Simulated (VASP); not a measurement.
A run of VASP 6.6.1 is set up as follows.

Contents of INCAR:

```
SYSTEM = MgO
PREC = Accurate
ENCUT = 520
EDIFF = 1E-6
ISMEAR = 0
SIGMA = 0.05
LREAL = .False.
LASPH = .True.
NELM = 120
ALGO = Normal
ISIF = 2
LWAVE = .False.
LCHARG = .True.
LDIPOL = .True.
IDIPOL = 3
DIPOL = 0.5 0.5 0.367
GGA = PE
IVDW = 12
LELF = .True.
LVHAR = .True.
LVACPOTAV = .True.
NBANDS = 16
GGA_COMPAT = .False.
NELMDL = -8
```

Contents of KPOINTS:

```
Automatic mesh
0
Gamma
  9 9 1
  0 0 0
```

The input POSCAR:

```
MgO
1.0
    3.2942177689      0.0000000000      0.0000000000
   -1.6471088845      2.8528762735      0.0000000000
    0.0000000000      0.0000000000     17.5000000000
Mg O
2 2
Direct
    0.3333333333      0.6666666667      0.2571428571
    0.8333333333      1.0000000000      0.4771428571
    0.6666666667      0.3333333333      0.2571428571
    0.5000000000      1.3333333333      0.4771428571
```

Potentials or basis: VASP PAW PBE potentials, release 64 (Mg, O).

Run with:

```console
$ cat potpaw_PBE.64/Mg/POTCAR potpaw_PBE.64/O/POTCAR > POTCAR
$ mpirun -np 1 vasp_std > vasp.out
```

(1) Predict the band gap on the k mesh.

(2) Predict the dispersion energy per atom.

(3) Predict the largest force.

Answers

(1) 2.87 eV (least direct gap 3.31 eV).

(2) -0.111 eV.

(3) 0.087 eV/Å.

Caveat: the cell differs from its parent crystal (layers slid over each other).

Time and hardware: the PBE+D3(BJ) single point behind this (4 atoms in its input) needed 5.6 min on one MPI rank of Intel Xeon 8481C. The host was shared with other jobs.
